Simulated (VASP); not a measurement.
Here is a VASP 6.6.1 calculation.

Contents of INCAR:

```
  PREC = Accurate
  ENCUT = 500
  EDIFF = 1E-7
  ISMEAR = -1
  SIGMA = 0.1
  LREAL = F
  LASPH = T
  NELM = 120
  ALGO = Normal
  ISIF = 3
  LWAVE = F
  LCHARG = F
  GGA = PS
  IBRION = 2
  NSW = 60
  EDIFFG = -0.005
  PSTRESS = 4400.0
  GGA_COMPAT = F
  NELMIN = 4
```

File KPOINTS:

```
Automatic mesh
0
Gamma
  20 20 20
```

The input POSCAR:

```
Ta
1.0
   -1.3278170883      1.3278170883      1.3278170883
    1.3278170883     -1.3278170883      1.3278170883
    1.3278170883      1.3278170883     -1.3278170883
Ta
1
Direct
    0.0000000000      0.0000000000      0.0000000000
```

Potentials or basis: VASP PAW PBE potentials, release 64 (Ta_pv).

The run is started by

```bash
$ cat potpaw_PBE.64/Ta_pv/POTCAR > POTCAR
$ mpirun -np 1 vasp_std > vasp.out
```

What does it give for the space group after relaxing (to 0.1 Å)?

Im-3m (No. 229).

What does it give for the relaxed volume?

9.43 Å³/atom.

Final structure:
```yaml
crystal:
  lattice:
    - [-1.33095, 1.33095, 1.33095]
    - [1.33095, -1.33095, 1.33095]
    - [1.33095, 1.33095, -1.33095]
  atoms:
    - { symbol: Ta, position: [0.00000, 0.00000, 0.00000] }
```

Caveat: the cell is relaxed towards a set pressure, so the run minimises the enthalpy, not the energy; the PAW data sets were made with another functional, which shifts forces and pressure a little.

The PBEsol cell relaxation behind this took 58 s (wall time) on one MPI rank of Intel Xeon 8481C. The host was shared, so the time is rough.
